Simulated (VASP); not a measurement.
# SnGe31 (I-43m) in VASP: band structure with PBEsol

Aim: the band structure of SnGe31 with PBEsol.

All numbers are computed with VASP 6.6.1; they aren't measurements. Logs are shortened: lines on timing, memory, paths and dates and some standing lists are left out, and cuts for length are marked.

### Step 1. The cell of the first run

Symmetry: I-43m, No. 217, cubic system. The conventional cell has a = 11.405 Å, b = 11.405 Å, c = 11.405 Å, α = 90.00°, β = 90.00°, γ = 90.00°. Within 3.4 Å of Sn (site symmetry -43m) lie 4 Ge at 2.60 Å. Within 3.2 Å of Ge (site symmetry m) lie 4 Ge at 2.45 to 2.47 Å. Ge (site symmetry -42m) has 4 Ge at 2.45 Å within 3.2 Å. Within 3.2 Å of Ge (site symmetry 3m) lie 3 Ge at 2.45 Å and 1 Sn at 2.60 Å. Ge (site symmetry m) has 4 Ge at 2.45 to 2.47 Å within 3.2 Å.

### Step 2. Band structure, PBEsol

Contents of INCAR:

```
SYSTEM = SnGe31
PREC = Accurate ; ENCUT = 520
EDIFF = 1E-7 ; ISMEAR = 0
SIGMA = 0.03 ; LREAL = .False.
LASPH = .True. ; NELM = 80
ALGO = Fast ; ISIF = 2
LWAVE = .False. ; LCHARG = .False.
GGA = PS ; NBANDS = 246
ICORELEVEL = 1 ; KPAR = 8
```

Contents of KPOINTS:

```
Automatic mesh
0
Gamma
  4 4 4
  0 0 0
```

Contents of POSCAR:

```
SnGe31                                  
1.0
    5.7022664877     -5.7022664877      5.7022664877
    5.7022664877      5.7022664877     -5.7022664877
   -5.7022664877      5.7022664877      5.7022664877
  Sn              Ge            
     1    31
Direct
     0.2500000000000000    0.7500000000000000    0.0000000000000000
     0.5015584549226749    0.4976377705978478    0.0000000000000000
     0.7500000000000000    0.2500000000000000    0.0000000000000000
     0.9976377705978478    0.7500000000000000    0.2515584549226749
     0.9976377705978478    0.0015584549226749    0.0000000000000000
     0.2500000000000000    0.4976377705978478    0.2515584549226749
     0.5023622294021522    0.2539206843248271    0.2523622294021522
     0.7500000000000000    0.7500000000000000    0.5000000000000000
     0.7539206843248271    0.0023622294021522    0.2523622294021522
     0.9984415450773251    0.4984415450773251    0.4960793156751729
     0.2500000000000000    0.2500000000000000    0.5000000000000000
     0.5015584549226749    0.7500000000000000    0.7476377705978478
     0.5023622294021522    0.0023622294021522    0.5039206843248271
     0.7460793156751729    0.4984415450773251    0.7484415450773251
     0.9984415450773251    0.2460793156751729    0.7484415450773251
     0.2500000000000000    0.0015584549226749    0.7476377705978478
     0.5130180161343397    0.0130180161343397    0.2630180161343397
     0.7487198109736150    0.7500000000000000    0.2510385542779032
     0.9989614457220969    0.4989614457220968    0.2476812566957189
     0.2500000000000000    0.0010385542779032    0.4987198109736150
     0.2500000000000000    0.2487198109736149    0.2510385542779032
     0.5010385542779031    0.7500000000000000    0.4987198109736150
     0.7512801890263850    0.5023187433042812    0.5012801890263850
     0.9989614457220969    0.9976812566957188    0.7489614457220969
     0.0023187433042811    0.2512801890263850    0.5012801890263850
     0.2500000000000000    0.7500000000000000    0.7369819838656603
     0.4976812566957189    0.4989614457220968    0.7489614457220969
     0.7487198109736150    0.0010385542779032    1.0000000000000000
     0.7512801890263850    0.2512801890263850    0.7523187433042812
     0.9869819838656603    0.7500000000000000    1.0000000000000000
     0.2500000000000000    0.4869819838656603    0.0000000000000000
     0.5010385542779031    0.2487198109736149    0.0000000000000000
```

Contents of KPOINTS_OPT:

```
explicit points
4
Reciprocal
 0.0000000000  0.0000000000  0.0000000000 1
 0.5000000000 -0.5000000000  0.5000000000 1
 0.2500000000  0.2500000000  0.2500000000 1
 0.0000000000  0.0000000000  0.5000000000 1
```

Potentials or basis: VASP PAW PBE potentials, release 64 (Sn_d, Ge_d).

Run with:

```bash
cat potpaw_PBE.64/Sn_d/POTCAR potpaw_PBE.64/Ge_d/POTCAR > POTCAR
mpirun -np 8 vasp_std > vasp.out
```

OUTCAR:

```text
SYSTEM = SnGe31
   PREC = Accurate
   ENCUT = 520
   EDIFF = 1E-7
   ISMEAR = 0
   LREAL = .False.
   LASPH = .True.
   NELM = 80
   ISIF = 2
   GGA = PS

 ion  position               nearest neighbor table
   1  0.250  0.750  0.000-  17 2.60  26 2.60  30 2.60  31 2.60
   2  0.502  0.498  0.000-  31 2.45  32 2.46  18 2.47  27 2.47
   3  0.750  0.250  0.000-  28 2.45  32 2.45  19 2.45  29 2.45
   4  0.998  0.750  0.252-  30 2.45  18 2.46  20 2.47  19 2.47
   5  0.998  0.002  0.000-  30 2.45  28 2.46  21 2.47  24 2.47
   6  0.250  0.498  0.252-  31 2.45  21 2.46  22 2.47  19 2.47
[... 24 lines left out ...]
  31  0.250  0.487  0.000-   2 2.45   6 2.45  15 2.45   1 2.60
  32  0.501  0.249  0.000-   3 2.45   2 2.46  16 2.47   7 2.47

  LATTYP: Found a body centered cubic cell.
 ALAT       =    11.4045329754

  Lattice vectors:

 A1 = (   5.7022664877,  -5.7022664877,   5.7022664877)
 A2 = (   5.7022664877,   5.7022664877,  -5.7022664877)
 A3 = (  -5.7022664877,   5.7022664877,   5.7022664877)

Analysis of symmetry for initial positions (statically):
=====================================================================
 Subroutine PRICEL returns:
 Original cell was already a primitive cell.

 Routine SETGRP: Setting up the symmetry group for a
 body centered cubic supercell.

 Subroutine GETGRP returns: Found 24 space group operations
 (whereof  2 operations were pure point group operations)
 out of a pool of 48 trial point group operations.

The static configuration has the point symmetry C_1h.
 The point group associated with its full space group is T_d .

Analysis of symmetry for dynamics (positions and initial velocities):
=====================================================================
 Subroutine PRICEL returns:
 Original cell was already a primitive cell.

 Routine SETGRP: Setting up the symmetry group for a
 body centered cubic supercell.

 Subroutine GETGRP returns: Found 24 space group operations
 (whereof  2 operations were pure point group operations)
 out of a pool of 48 trial point group operations.

The dynamic configuration has the point symmetry C_1h.
 The point group associated with its full space group is T_d .

 Subroutine INISYM returns: Found 24 space group operations
 (whereof  2 operations are pure point group operations),
 and found     1 'primitive' translations

----------------------------------------------------------------------------------------

                                     Primitive cell

  volume of cell :     741.6560

  direct lattice vectors                    reciprocal lattice vectors
     5.702266488 -5.702266488  5.702266488     0.087684432  0.000000000  0.087684432
     5.702266488  5.702266488 -5.702266488     0.087684432  0.087684432  0.000000000
    -5.702266488  5.702266488  5.702266488     0.000000000  0.087684432  0.087684432

  length of vectors
     9.876615275  9.876615275  9.876615275     0.124004513  0.124004513  0.124004513

  position of ions in fractional coordinates (direct lattice)
     0.250000000  0.750000000  0.000000000
     0.501558455  0.497637771  0.000000000
     0.750000000  0.250000000  0.000000000
     0.997637771  0.750000000  0.251558455
     0.997637771  0.001558455  0.000000000
     0.250000000  0.497637771  0.251558455
[... 24 lines left out ...]
     0.250000000  0.486981984  0.000000000
     0.501038554  0.248719811  0.000000000

  ion indices of the primitive-cell ions
   primitive index   ion index
                 1           1
                 2           2
                 3           3
                 4           4
                 5           5
                 6           6
[... 24 lines left out ...]
                31          31
                32          32

----------------------------------------------------------------------------------------

 KPOINTS: Automatic mesh

Automatic generation of k-mesh.
 Grid dimensions read from file:
 generate k-points for:    4    4    4

 Generating k-lattice:

  Cartesian coordinates                     Fractional coordinates (reciprocal lattice)
     0.021921108  0.000000000  0.021921108     0.250000000  0.000000000  0.000000000
     0.021921108  0.021921108  0.000000000     0.000000000  0.250000000  0.000000000
     0.000000000  0.021921108  0.021921108     0.000000000  0.000000000  0.250000000

  Length of vectors
     0.031001128  0.031001128  0.031001128

  Shift w.r.t. Gamma in fractional coordinates (k-lattice)
     0.000000000  0.000000000  0.000000000

 Subroutine IBZKPT returns following result:
 ===========================================

 Found      8 irreducible k-points:

 Following reciprocal coordinates:
            Coordinates               Weight
  0.000000  0.000000  0.000000      1.000000
  0.250000  0.000000  0.000000     12.000000
  0.500000  0.000000  0.000000      6.000000
  0.250000  0.250000  0.000000     24.000000
  0.250000  0.250000  0.250000      2.000000
 -0.250000  0.250000  0.250000      6.000000
  0.500000  0.500000  0.250000     12.000000
  0.500000  0.500000  0.500000      1.000000
   k-points           NKPTS =      8   k-points in BZ     NKDIM =      8   number of bands    NBANDS=    246
   number of dos      NEDOS =    301   number of ions     NIONS =     32
   total plane-waves  NPLWV = 512000
   dimension x,y,z NGX =    80 NGY =   80 NGZ =   80
   dimension x,y,z NGXF=   160 NGYF=  160 NGZF=  160
   ions per type =               1  31
   NGX,Y,Z   is equivalent  to a cutoff of  13.47, 13.47, 13.47 a.u.
   NGXF,Y,Z  is equivalent  to a cutoff of  26.93, 26.93, 26.93 a.u.
 SYSTEM =  SnGe31
   PREC   = accura    normal or accurate (medium, high low for compatibility)
   ISTART =      0    job   : 0-new  1-cont  2-samecut
   ICHARG =      2    charge: 1-file 2-atom 10-const
   ISPIN  =      1    spin polarized calculation?
   LNONCOLLINEAR =      F non collinear calculations
   LSORBIT =      F    spin-orbit coupling
   LASPH  =      T    aspherical Exc in radial PAW
   ENCUT  =  520.0 eV  38.22 Ry    6.18 a.u.  18.36 18.36 18.36*2*pi/ulx,y,z
   NELM   =     80;   NELMIN=  2; NELMDL= -5     # of ELM steps
   EDIFF  = 0.1E-06   stopping-criterion for ELM
   LREAL  =      F    real-space projection
   EDIFFG = 0.1E-05   stopping-criterion for IOM
   NSW    =      0    number of steps for IOM
   IBRION =     -1    ionic relax: 0-MD 1-quasi-New 2-CG
   NFREE  =      0    steps in history (QN), initial steepest desc. (CG)
   ISIF   =      2    stress and relaxation
   ISYM   =      2    0-nonsym 1-usesym 2-fastsym
   POTIM  = 0.5000    time-step for ionic-motion
   TEBEG  =    0.0;   TEEND  =   0.0 temperature during run
   PSTRESS=    0.0 pullay stress
   NELECT =     448.0000    total number of electrons
   NUPDOWN=      -1.0000    fix difference up-down
   EMIN   =  10.00;   EMAX   =-10.00  energy-range for DOS
   EFERMI =   0.00;   METHOD = LEGACY
   ISMEAR =     0;   SIGMA  =   0.03  broadening in eV -4-tet -1-fermi 0-gaus
   EFERMI_NEDOS =   21; number of points for ismear=-14 and -15
   IALGO  =     68    algorithm
   IMIX   =      4    mixing-type and parameters
     AMIX     =   0.40;   BMIX     =  1.00
     AMIX_MAG =   1.60;   BMIX_MAG =  1.00
  volume/ion in A,a.u.               =      23.18       156.40
  Fermi-wavevector in a.u.,A,eV,Ry     =   1.383885  2.615163 26.057029  1.915138
  Thomas-Fermi vector in A             =   2.508441
   LORBIT       =      0    0 simple, 1 ext, 2 COOP (PROOUT), +10 PAW based schemes
   GGA     = PS    functional components
   LHFCALC =     F    Hartree Fock is set to
   AEXX    =    0.0000 exact exchange contribution
   IVDW    =     0    specifies the selected vdW correction
   LEPSILON=     F    determine dielectric tensor
   LRPA    =     F    only Hartree local field effects (RPA)
 non-spin polarized calculation
 RMM-DIIS sequential band-by-band and
 Gauss-broadening in eV      SIGMA  =   0.03
  energy-cutoff  :      520.00
  volume of cell :      741.66
 maximum number of plane-waves:     20004
 NGX is ok and might be reduce to    80
   NGX = 37   NGY = 37   NGZ = 37

 number of electron     447.9999918 magnetization

 Free energy of the ion-electron system (eV)
  ---------------------------------------------------
  ext. energy  EPLUGINS =         0.00000000
  ---------------------------------------------------
  free energy    TOTEN  =      -157.06410251 eV

  energy without entropy =     -157.06270331  energy(sigma->0) =     -157.06340291

 the core state eigenenergies are
   1-  1s -28997.9537  2s  -4369.4876  2p  -3921.1048  3s   -835.6971  3p   -689.2446
       3d   -463.9629  4s   -124.5658  4p    -80.3375
   2-  1s -10950.3432  2s  -1362.1549  2p  -1189.0189  3s   -159.0005  3p   -106.1274

   3-  1s -10950.3071  2s  -1362.1242  2p  -1188.9877  3s   -158.9711  3p   -106.0981

   4-  1s -10950.3432  2s  -1362.1549  2p  -1189.0189  3s   -159.0005  3p   -106.1274

   5-  1s -10950.3432  2s  -1362.1549  2p  -1189.0189  3s   -159.0005  3p   -106.1274

   6-  1s -10950.3432  2s  -1362.1549  2p  -1189.0189  3s   -159.0005  3p   -106.1274

   7-  1s -10950.3432  2s  -1362.1549  2p  -1189.0189  3s   -159.0005  3p   -106.1274
[... 45 lines left out ...]
  30-  1s -10950.2486  2s  -1362.0710  2p  -1188.9340  3s   -158.9145  3p   -106.0415

  31-  1s -10950.2486  2s  -1362.0710  2p  -1188.9340  3s   -158.9145  3p   -106.0415

  32-  1s -10950.3404  2s  -1362.1526  2p  -1189.0166  3s   -158.9976  3p   -106.1245

 E-fermi :   4.8205     XC(G=0): -10.0482

 val. band max:        4.7347018093   @ k =   0.2500   0.0000   0.0000
 cond. band min:       4.8244507697   @ k =   0.0000   0.0000   0.0000
 fundamental gap:      0.0897489604
 Fermi energy:         4.8205315572

 k-point     1 :       0.0000    0.0000    0.0000
  band No.  band energies     occupation
      1     -19.9906      2.00000
      2     -19.9849      2.00000
      3     -19.9849      2.00000
      4     -19.9849      2.00000
      5     -19.9844      2.00000
      6     -19.9844      2.00000
[... 1901 lines left out ...]
    235       7.3985      0.00000
    236       7.3986      0.00000
 [bands above 236 left out]

------------------------ aborting loop because EDIFF is reached ----------------------------------------

  FORCE on cell =-STRESS in cart. coord.  units (eV):
  Direction    XX          YY          ZZ          XY          YZ          ZX
  --------------------------------------------------------------------------------------
  -------------------------------------------------------------------------------------
  Total       -0.0579132     -0.0579132     -0.0579132     -0.0000000      0.0000000     -0.0000000
  in kB       -0.1251082     -0.1251082     -0.1251082     -0.0000000      0.0000000     -0.0000000
  external PRESSURE =      -0.1251082 kB  Pullay stress =       0.0000000 kB

 VOLUME and BASIS-vectors are now :
 -----------------------------------------------------------------------------
  energy-cutoff  :      520.00
  volume of cell :      741.66
      direct lattice vectors                 reciprocal lattice vectors
     5.702266488 -5.702266488  5.702266488     0.087684432  0.000000000  0.087684432
     5.702266488  5.702266488 -5.702266488     0.087684432  0.087684432  0.000000000
    -5.702266488  5.702266488  5.702266488     0.000000000  0.087684432  0.087684432

 POSITION                                       TOTAL-FORCE (eV/Angst)
 -----------------------------------------------------------------------------------
      5.70227      2.85113     -2.85113         0.000000      0.000000     -0.000000
      5.69768     -0.02236      0.02236         0.003827     -0.000599      0.000599
      5.70227     -2.85113      2.85113         0.000000      0.000000     -0.000000
      8.53104      0.02236      2.84655        -0.000599      0.000599      0.003827
      5.69768     -5.67991      5.67991         0.003827      0.000599     -0.000599
      2.82878      2.84655      0.02236        -0.000599      0.003827      0.000599
[... 24 lines left out ...]
      4.20247      1.35133     -1.35133        -0.001776     -0.001776      0.001776
      4.27532     -1.43879      1.43879         0.003426      0.000459     -0.000459
 -----------------------------------------------------------------------------------
    total drift:                                0.000002      0.000000      0.000000

  FREE ENERGIE OF THE ION-ELECTRON SYSTEM (eV)
  ---------------------------------------------------
  free  energy   TOTEN  =      -157.0641025109 eV

  energy  without entropy=     -157.0627033125  energy(sigma->0) =     -157.06340291
```

It took 38 min on 8 MPI ranks of Intel Xeon Platinum 8559C (Emerald Rapids), shared host; peak memory 2.3 GiB.

Results:

```yaml
Free_energy: -157.0641 eV
Pressure: 0.0 GPa
Largest_force: 0.004 eV/Å
Band_gap_along_the_path: zero within the smearing
```

Forces on the atoms (eV/Å):
```
Sn   0.000  0.000  0.000
Ge   0.004 -0.001  0.001
Ge   0.000  0.000  0.000
Ge  -0.001  0.001  0.004
Ge   0.004  0.001 -0.001
Ge  -0.001  0.004  0.001
Ge   0.001  0.001 -0.004
Ge   0.000  0.000  0.000
Ge   0.001 -0.004  0.001
Ge  -0.004 -0.001 -0.001
Ge   0.000  0.000  0.000
Ge   0.001 -0.001  0.004
Ge  -0.004  0.001  0.001
Ge  -0.001 -0.004 -0.001
Ge  -0.001 -0.001 -0.004
Ge   0.001  0.004 -0.001
Ge   0.002  0.002  0.002
Ge   0.000  0.000  0.003
Ge  -0.003  0.000  0.000
Ge   0.000  0.003  0.000
Ge   0.000  0.003  0.000
Ge   0.000  0.000  0.003
Ge   0.000  0.000 -0.003
Ge   0.000  0.000 -0.003
Ge   0.000 -0.003  0.000
Ge   0.002 -0.002 -0.002
Ge   0.000 -0.003  0.000
Ge   0.003  0.000  0.000
Ge  -0.003  0.000  0.000
Ge  -0.002  0.002 -0.002
Ge  -0.002 -0.002  0.002
Ge   0.003  0.000  0.000
```

Core levels (eV, on the scale of the bands):
| atom | levels |
| --- | --- |
| 1 Sn | 1s -28998.0, 2s -4369.5, 2p -3921.1, 3s -835.7, 3p -689.2, 3d -464.0, 4s -124.6, 4p -80.3 |
| 2 Ge | 1s -10950.3, 2s -1362.2, 2p -1189.0, 3s -159.0, 3p -106.1 |
| 3 Ge | 1s -10950.3, 2s -1362.1, 2p -1189.0, 3s -159.0, 3p -106.1 |
| 4 Ge | 1s -10950.3, 2s -1362.2, 2p -1189.0, 3s -159.0, 3p -106.1 |
| 5 Ge | 1s -10950.3, 2s -1362.2, 2p -1189.0, 3s -159.0, 3p -106.1 |
| 6 Ge | 1s -10950.3, 2s -1362.2, 2p -1189.0, 3s -159.0, 3p -106.1 |

Caveat: the PAW data sets were made with another functional, which shifts forces and pressure a little; spin-orbit coupling is left out, which moves the levels of the heavy elements.
